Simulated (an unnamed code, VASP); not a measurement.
**One calculation of TiGe8Mo3, two programs**

Contents of INCAR:

```
PREC = Accurate ; ENCUT = 520
EDIFF = 1E-6 ; ISMEAR = 0
SIGMA = 0.2 ; LREAL = F
LASPH = T ; NELM = 100
ALGO = Normal ; ISIF = 2
LWAVE = F ; LCHARG = F
GGA = PE ; NBANDS = 95
```

The input KPOINTS:

```
Automatic mesh
0
Gamma
  6 4 4
```

Contents of POSCAR:

```
TiGe8Mo3
1.0
   -2.3639818000      0.0000000000      4.1758406000
   -4.7315603000      4.7279762000      0.0000000000
   -4.7315603000     -4.7279762000      0.0000000000
Ti Ge Mo
1 8 3
Direct
    0.0000000000      0.0000000000      0.0000000000
    0.3224740000      0.1704890000      0.6684880000
    0.3231960000      0.6680110000      0.6680110000
    0.3224740000      0.6684880000      0.1704890000
    0.3261940000      0.1699390000      0.1699390000
    0.6775260000      0.3315120000      0.8295110000
    0.6738060000      0.8300610000      0.8300610000
    0.6775260000      0.8295110000      0.3315120000
    0.6768040000      0.3319890000      0.3319890000
    0.0000000000      0.5000000000      0.0000000000
    0.0000000000      1.0000000000      0.5000000000
    0.0000000000      0.5000000000      0.5000000000
```

Input for the unnamed code:

```yaml
crystal:
  lattice:
    - [-2.3639818, 0.0, 4.1758406]
    - [-4.7315603, 4.7279762, 0.0]
    - [-4.7315603, -4.7279762, 0.0]
  atoms:
    - { symbol: Ti, position: [0.0, 0.0, 0.0] }
    - { symbol: Ge, position: [0.322474, 0.170489, 0.668488] }
    - { symbol: Ge, position: [0.323196, 0.668011, 0.668011] }
    - { symbol: Ge, position: [0.322474, 0.668488, 0.170489] }
    - { symbol: Ge, position: [0.326194, 0.169939, 0.169939] }
    - { symbol: Ge, position: [0.677526, 0.331512, 0.829511] }
    - { symbol: Ge, position: [0.673806, 0.830061, 0.830061] }
    - { symbol: Ge, position: [0.677526, 0.829511, 0.331512] }
    - { symbol: Ge, position: [0.676804, 0.331989, 0.331989] }
    - { symbol: Mo, position: [0.0, 0.5, 0.0] }
    - { symbol: Mo, position: [0.0, 1.0, 0.5] }
    - { symbol: Mo, position: [0.0, 0.5, 0.5] }
basis:
  ecutwfc: 420
kpoints:
  mp_grid: { grid: [6, 4, 4] }
hamiltonian:
  xc: pbe
scf:
  occupations: { method: gaussian, width: 0.2 }
  lower_state_search: "off"
output:
  forces: true
  stress: true
  eigenvalues: true
```

Alike in both runs: task single point; functional PBE; k mesh 6 × 4 × 4; occupations gaussian, width 0.2 eV; no spin polarisation.

|  | VASP | unnamed code |
| --- | --- | --- |
| version | VASP 6.6.1 | unnamed code |
| potentials or method | VASP PAW PBE potentials, release 64 (Ti_sv, Ge_d, Mo_sv) | scalar-relativistic, plane waves, PAW |
| plane-wave cutoff (eV) | 520 | 420 |
| valence electrons in the cell | 166 | 166 |

```tsv
	VASP	unnamed code	unnamed code less VASP
gap on the k mesh at the Fermi level (eV)	none	none	-
pressure (GPa)	0.3	0.0	-0.23
traceless stress, the component that is largest in VASP (GPa)	0.13	0.13	+0.003
rms of the force components (eV/Å)	0.010	0.009	-0.0003
```

Atom by atom the forces differ by 0.003 eV/Å (rms over components). A gap of «none» marks a metal or a gap that the smearing closes.

Run times:

|  | unnamed code | VASP |
| --- | --- | --- |
| wall time | 8.7 s | not given |
| run on | 4 threads | 1 core |
| processor | Intel Xeon Platinum 8259CL (Skylake/Cascade Lake) | Intel Xeon 8259CL |
| launch command | `dft run input.yaml --threads 4 --pin off --max-ram 8192MiB --backend cpu --events-out ev --progress --plain --runs-dir out` | `mpirun -np 1 vasp_std > vasp.out` |

Each run was timed once on a host shared with other jobs, which can slow it. A run may also have computed things that aren't shown. The unnamed code was a development build. These times show the scale of the cost.
